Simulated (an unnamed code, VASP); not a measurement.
SiO2 in VASP and in the unnamed code

```
Si O
1.0
     4.30925    0.00000    0.00000
     0.00000    4.30925    0.00000
     0.00000    0.00000    2.47437
Si O
2 4
Direct
  0.50000 0.50000 0.50000
  0.00000 0.00000 0.00000
  0.69443 0.69443 0.00000
  0.19443 0.80557 0.50000
  0.30557 0.30557 0.00000
  0.80557 0.19443 0.50000
```

Alike in both runs: task single point; functional LDA; k mesh 6 × 6 × 10; occupations gaussian, width 0.05 eV; no spin polarisation.

|  | VASP | unnamed code |
| --- | --- | --- |
| version | VASP 6.6.1 | unnamed code |
| potentials or method | VASP PAW LDA potentials, release 64 (Si, O_h) | scalar-relativistic, plane waves, PAW |
| plane-wave cutoff (eV) | 1340 | 520 |
| valence electrons in the cell | 32 | 32 |

The unnamed code gave:

* gap on the k mesh at the Fermi level (eV): 5.98
* least direct gap on the mesh (eV): 5.98
* pressure (GPa): 7.6
* traceless stress, the component that is largest in VASP (GPa): 40.20
* rms of the force components (eV/Å): 0.315

**Question.** Estimate VASP's values.

**Answer.** gap on the k mesh at the Fermi level (eV): 5.99; least direct gap on the mesh (eV): 5.99; pressure (GPa): 8.2; traceless stress, the component that is largest in VASP (GPa): 40.61; rms of the force components (eV/Å): 0.296.

The unnamed code warns that its potentials were made for another functional, while VASP's fit it. LDA's correlation is that of Perdew and Zunger in VASP and of Perdew and Wang (1992) in the unnamed code. Atom by atom the forces differ by 0.019 eV/Å (rms over components).

Run times:

- unnamed code: 5 s of wall time on 2 threads of an Arm Neoverse N1, started by `dft run input.yaml --threads 2 --pin off --max-ram 4096MiB --backend cpu --events-out ev --progress --plain --runs-dir out`.

Each run was timed once on a shared host, so it is rough. A run may also have computed things that aren't shown. The unnamed code was a development build. These times show the scale of the cost.
